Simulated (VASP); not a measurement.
# TaAs (I4_1md) in VASP: single point with PBEsol

Aim: the single point of TaAs with PBEsol.

Program: VASP 6.6.1. These are calculated values, not measurements. Logs are shortened: lines on timing, memory, paths and dates and some standing lists are left out, and cuts for length are marked.

## (1) The cell of the first run

Symmetry: I4_1md, No. 109, tetragonal system. The conventional cell has a = 3.429 Å, b = 3.429 Å, c = 11.583 Å, α = 90.00°, β = 90.00°, γ = 90.00°. Within 3.5 Å of Ta (site symmetry 2mm) lie 6 As at 2.59 to 2.60 Å and 8 Ta at 3.37 to 3.43 Å. As (site symmetry 2mm) has 6 Ta at 2.59 to 2.60 Å and 8 As at 3.37 to 3.43 Å within 3.5 Å.

## (2) Single point, PBEsol

File INCAR:

```
SYSTEM = TaAs
PREC = Accurate
ENCUT = 500
EDIFF = 1E-6
ISMEAR = 0
SIGMA = 0.1
LREAL = .False.
LASPH = .True.
NELM = 120
ALGO = Normal
ISIF = 2
LWAVE = .False.
LCHARG = .False.
GGA = PS
NBANDS = 24
GGA_COMPAT = .False.
```

File KPOINTS:

```
Automatic mesh
0
Gamma
  18 18 18
  0 0 0
```

File POSCAR:

```
TaAs
1.0
   -1.7143064879      1.7143064879      5.7914870461
    1.7143064879     -1.7143064879      5.7914870461
    1.7143064879      1.7143064879     -5.7914870461
Ta As
2 2
Direct
    0.7489881403      0.7489881403      0.0000000000
    0.4989881403     -0.0010118597      0.5000000000
    0.1670118597      0.1670118597      0.0000000000
    0.9170118597      0.4170118597      0.5000000000
```

Potentials or basis: VASP PAW PBE potentials, release 64 (Ta_pv, As).

Started as:

```sh
$ cat potpaw_PBE.64/Ta_pv/POTCAR potpaw_PBE.64/As/POTCAR > POTCAR
$ mpirun -np 1 vasp_std > vasp.out
```

OUTCAR:

```text
SYSTEM = TaAs
   PREC = Accurate
   ENCUT = 500
   EDIFF = 1E-6
   ISMEAR = 0
   LREAL = .False.
   LASPH = .True.
   NELM = 120
   ISIF = 2
   GGA = PS

 ion  position               nearest neighbor table
   1  0.749  0.749  0.000-   4 2.59   4 2.59   3 2.60   3 2.60   3 2.60   3 2.60   2 3.37   2 3.37
                             2 3.37   2 3.37
   2  0.499  0.999  0.500-   3 2.59   3 2.59   4 2.60   4 2.60   4 2.60   4 2.60   1 3.37   1 3.37
                             1 3.37   1 3.37
   3  0.167  0.167  0.000-   2 2.59   2 2.59   1 2.60   1 2.60   1 2.60   1 2.60
   4  0.917  0.417  0.500-   1 2.59   1 2.59   2 2.60   2 2.60   2 2.60   2 2.60

  LATTYP: Found a body centered tetragonal cell.
 ALAT       =     3.4286129758
 C/A-ratio  =     3.3783265052

  Lattice vectors:

 A1 = (  -1.7143064879,   1.7143064879,   5.7914870461)
 A2 = (   1.7143064879,  -1.7143064879,   5.7914870461)
 A3 = (   1.7143064879,   1.7143064879,  -5.7914870461)

Analysis of symmetry for initial positions (statically):
=====================================================================
 Subroutine PRICEL returns:
 Original cell was already a primitive cell.

 Routine SETGRP: Setting up the symmetry group for a
 body centered tetragonal supercell.

 Subroutine GETGRP returns: Found  8 space group operations
 (whereof  4 operations were pure point group operations)
 out of a pool of 16 trial point group operations.

The static configuration has the point symmetry C_2v.
 The point group associated with its full space group is C_4v.

Analysis of symmetry for dynamics (positions and initial velocities):
=====================================================================
 Subroutine PRICEL returns:
 Original cell was already a primitive cell.

 Routine SETGRP: Setting up the symmetry group for a
 body centered tetragonal supercell.

 Subroutine GETGRP returns: Found  8 space group operations
 (whereof  4 operations were pure point group operations)
 out of a pool of 16 trial point group operations.

The dynamic configuration has the point symmetry C_2v.
 The point group associated with its full space group is C_4v.

 Subroutine INISYM returns: Found  8 space group operations
 (whereof  4 operations are pure point group operations),
 and found     1 'primitive' translations

----------------------------------------------------------------------------------------

                                     Primitive cell

  volume of cell :      68.0812

  direct lattice vectors                    reciprocal lattice vectors
    -1.714306488  1.714306488  5.791487046     0.000000000  0.291663132  0.086333613
     1.714306488 -1.714306488  5.791487046     0.291663132  0.000000000  0.086333613
     1.714306488  1.714306488 -5.791487046     0.291663132  0.291663132  0.000000000

  length of vectors
     6.278456472  6.278456472  6.278456472     0.304172444  0.304172444  0.412473957

  position of ions in fractional coordinates (direct lattice)
     0.748988140  0.748988140  0.000000000
     0.498988140  0.998988140  0.500000000
     0.167011860  0.167011860  0.000000000
     0.917011860  0.417011860  0.500000000

  ion indices of the primitive-cell ions
   primitive index   ion index
                 1           1
                 2           2
                 3           3
                 4           4

----------------------------------------------------------------------------------------

 KPOINTS: Automatic mesh

Automatic generation of k-mesh.
 Grid dimensions read from file:
 generate k-points for:   18   18   18

 Generating k-lattice:

  Cartesian coordinates                     Fractional coordinates (reciprocal lattice)
     0.000000000  0.016203507  0.004796312     0.055555556  0.000000000 -0.000000000
     0.016203507  0.000000000  0.004796312     0.000000000  0.055555556 -0.000000000
     0.016203507  0.016203507  0.000000000     0.000000000  0.000000000  0.055555556

  Length of vectors
     0.016898469  0.016898469  0.022915220

  Shift w.r.t. Gamma in fractional coordinates (k-lattice)
     0.000000000  0.000000000  0.000000000

 Subroutine IBZKPT returns following result:
 ===========================================

 Found    480 irreducible k-points:

 Following reciprocal coordinates:
            Coordinates               Weight
  0.000000  0.000000  0.000000      1.000000
  0.055556  0.000000  0.000000      8.000000
  0.111111  0.000000  0.000000      8.000000
  0.166667  0.000000 -0.000000      8.000000
  0.222222  0.000000 -0.000000      8.000000
  0.277778  0.000000 -0.000000      8.000000
[... 16 lines left out ...]
 -0.277778  0.055556  0.000000     16.000000
 -0.222222  0.055556  0.000000     16.000000
 [... further k-points ...]
   k-points           NKPTS =    480   k-points in BZ     NKDIM =    480   number of bands    NBANDS=     24
   number of dos      NEDOS =    301   number of ions     NIONS =      4
   total plane-waves  NPLWV = 110592
   dimension x,y,z NGX =    48 NGY =   48 NGZ =   48
   dimension x,y,z NGXF=    96 NGYF=   96 NGZF=   96
   ions per type =               2   2
   NGX,Y,Z   is equivalent  to a cutoff of  12.71, 12.71, 12.71 a.u.
   NGXF,Y,Z  is equivalent  to a cutoff of  25.42, 25.42, 25.42 a.u.
 SYSTEM =  TaAs
   PREC   = accura    normal or accurate (medium, high low for compatibility)
   ISTART =      0    job   : 0-new  1-cont  2-samecut
   ICHARG =      2    charge: 1-file 2-atom 10-const
   ISPIN  =      1    spin polarized calculation?
   LNONCOLLINEAR =      F non collinear calculations
   LSORBIT =      F    spin-orbit coupling
   LASPH  =      T    aspherical Exc in radial PAW
   ENCUT  =  500.0 eV  36.75 Ry    6.06 a.u.  11.45 11.45 11.45*2*pi/ulx,y,z
   NELM   =    120;   NELMIN=  2; NELMDL= -5     # of ELM steps
   EDIFF  = 0.1E-05   stopping-criterion for ELM
   LREAL  =      F    real-space projection
   EDIFFG = 0.1E-04   stopping-criterion for IOM
   NSW    =      0    number of steps for IOM
   IBRION =     -1    ionic relax: 0-MD 1-quasi-New 2-CG
   NFREE  =      0    steps in history (QN), initial steepest desc. (CG)
   ISIF   =      2    stress and relaxation
   ISYM   =      2    0-nonsym 1-usesym 2-fastsym
   POTIM  = 0.5000    time-step for ionic-motion
   TEBEG  =    0.0;   TEEND  =   0.0 temperature during run
   PSTRESS=    0.0 pullay stress
   NELECT =      32.0000    total number of electrons
   NUPDOWN=      -1.0000    fix difference up-down
   EMIN   =  10.00;   EMAX   =-10.00  energy-range for DOS
   EFERMI =   0.00;   METHOD = LEGACY
   ISMEAR =     0;   SIGMA  =   0.10  broadening in eV -4-tet -1-fermi 0-gaus
   EFERMI_NEDOS =   21; number of points for ismear=-14 and -15
   IALGO  =     38    algorithm
   IMIX   =      4    mixing-type and parameters
     AMIX     =   0.40;   BMIX     =  1.00
     AMIX_MAG =   1.60;   BMIX_MAG =  1.00
  volume/ion in A,a.u.               =      17.02       114.86
  Fermi-wavevector in a.u.,A,eV,Ry     =   1.272865  2.405367 22.043974  1.620186
  Thomas-Fermi vector in A             =   2.405720
   LORBIT       =      0    0 simple, 1 ext, 2 COOP (PROOUT), +10 PAW based schemes
   GGA     = PS    functional components
   LHFCALC =     F    Hartree Fock is set to
   AEXX    =    0.0000 exact exchange contribution
   IVDW    =     0    specifies the selected vdW correction
   LEPSILON=     F    determine dielectric tensor
   LRPA    =     F    only Hartree local field effects (RPA)
 non-spin polarized calculation
 Gauss-broadening in eV      SIGMA  =   0.10
  energy-cutoff  :      500.00
  volume of cell :       68.08
 maximum number of plane-waves:      1748
 NGX is ok and might be reduce to    48
   NGX = 23   NGY = 23   NGZ = 23

 number of electron      32.0000001 magnetization

 Free energy of the ion-electron system (eV)
  ---------------------------------------------------
  ext. energy  EPLUGINS =         0.00000000
  ---------------------------------------------------
  free energy    TOTEN  =       -37.73058207 eV

  energy without entropy =      -37.72891483  energy(sigma->0) =      -37.72974845

 E-fermi :   7.0233     XC(G=0): -12.1195

 val. band max:        7.0208397997   @ k =  -0.3333   0.4444   0.3333
 cond. band min:       7.0237027270   @ k =  -0.1111  -0.4444   0.1111
 fundamental gap:      0.0028629273
 Fermi energy:         7.0233321680

 k-point     1 :       0.0000    0.0000    0.0000
  band No.  band energies     occupation
      1     -27.8555      2.00000
      2     -27.8051      2.00000
      3     -27.8051      2.00000
      4     -27.6478      2.00000
      5     -27.6478      2.00000
      6     -27.5877      2.00000
[... 16 lines left out ...]
     23      11.2167      0.00000
     24      11.2167      0.00000

 k-point     2 :       0.0556    0.0000    0.0000
  band No.  band energies     occupation
      1     -27.8541      2.00000
      2     -27.8099      2.00000
      3     -27.8046      2.00000
      4     -27.6530      2.00000
      5     -27.6472      2.00000
      6     -27.5882      2.00000
[... 16 lines left out ...]
     23      10.9061      0.00000
     24      11.3741      0.00000

 k-point     3 :       0.1111    0.0000    0.0000
  band No.  band energies     occupation
      1     -27.8519      2.00000
      2     -27.8217      2.00000
      3     -27.8032      2.00000
      4     -27.6674      2.00000
      5     -27.6455      2.00000
      6     -27.5900      2.00000
[... 16 lines left out ...]
     23      11.0236      0.00000
     24      11.7893      0.00000
[... 514 lines left out ...]
 k-point    23 :      -0.2778    0.0556    0.0000
  band No.  band energies     occupation
      1     -27.9159      2.00000
      2     -27.8121      2.00000
      3     -27.7981      2.00000
      4     -27.7377      2.00000
      5     -27.6414      2.00000
      6     -27.6024      2.00000
[... 16 lines left out ...]
     23      11.9633      0.00000
     24      13.0615      0.00000

 k-point    24 :      -0.2222    0.0556    0.0000
  band No.  band energies     occupation
      1     -27.8862      2.00000
      2     -27.8214      2.00000
      3     -27.8019      2.00000
      4     -27.7134      2.00000
      5     -27.6448      2.00000
      6     -27.5958      2.00000
[... 16 lines left out ...]
     23      11.8444      0.00000
     24      12.5846      0.00000

 [... further k-points ...]

------------------------ aborting loop because EDIFF is reached ----------------------------------------

  FORCE on cell =-STRESS in cart. coord.  units (eV):
  Direction    XX          YY          ZZ          XY          YZ          ZX
  --------------------------------------------------------------------------------------
  -------------------------------------------------------------------------------------
  Total        0.3059168      0.3059168      0.2345278      0.0000000      0.0000000      0.0000000
  in kB        7.1992439      7.1992439      5.5192224      0.0000000      0.0000000      0.0000000
  external PRESSURE =       6.6392367 kB  Pullay stress =       0.0000000 kB

 VOLUME and BASIS-vectors are now :
 -----------------------------------------------------------------------------
  energy-cutoff  :      500.00
  volume of cell :       68.08
      direct lattice vectors                 reciprocal lattice vectors
    -1.714306488  1.714306488  5.791487046     0.000000000  0.291663132  0.086333613
     1.714306488 -1.714306488  5.791487046     0.291663132  0.000000000  0.086333613
     1.714306488  1.714306488 -5.791487046     0.291663132  0.291663132  0.000000000

 POSITION                                       TOTAL-FORCE (eV/Angst)
 -----------------------------------------------------------------------------------
      0.00000      0.00000      8.67551         0.000000      0.000000     -0.000691
      1.71431     -0.00000      5.77977        -0.000000     -0.000000     -0.000691
      0.00000      0.00000      1.93449         0.000000      0.000000      0.000691
     -0.00000      1.71431      4.83024        -0.000000     -0.000000      0.000691
 -----------------------------------------------------------------------------------
    total drift:                               -0.000000     -0.000000     -0.000175

  FREE ENERGIE OF THE ION-ELECTRON SYSTEM (eV)
  ---------------------------------------------------
  free  energy   TOTEN  =       -37.7305820748 eV

  energy  without entropy=      -37.7289148292  energy(sigma->0) =      -37.72974845
```

Run time: 34 min. Hardware: 1 thread of Oxide Virtual Turin-like, shared host; peak memory 0.81 GiB.

What came out:

```
Free energy            : -37.7306 eV
Pressure               : 0.7 GPa
Band gap on the k mesh : zero (bands 16 and 17 overlap by 0.04 eV)
```

Levels at points of the mesh, in eV from the Fermi level:
| k point | band 12 | band 13 | band 14 | band 15 | band 16 | band 17 | band 18 | band 19 | band 20 | band 21 |
| --- | --- | --- | --- | --- | --- | --- | --- | --- | --- | --- |
| (0.00, 0.00, 0.00) | -2.51 | -2.41 | -1.96 | -1.64 | -1.64 | 0.90 | 1.61 | 2.43 | 3.17 | 3.17 |
| (0.50, 0.00, 0.00) | -3.51 | -2.49 | -2.31 | -1.59 | -0.21 | 0.12 | 1.42 | 2.34 | 2.51 | 3.12 |
| (0.50, 0.50, 0.00) | -5.16 | -3.20 | -3.20 | -1.14 | -1.14 | 2.86 | 2.86 | 3.17 | 3.17 | 3.97 |
| (0.50, 0.50, 0.50) | -2.93 | -2.89 | -2.89 | -0.91 | -0.91 | 1.24 | 1.24 | 2.39 | 2.39 | 3.25 |

Caveat: the PAW data sets were made with another functional, which shifts forces and pressure a little; spin-orbit coupling is left out, which moves the levels of the heavy elements.
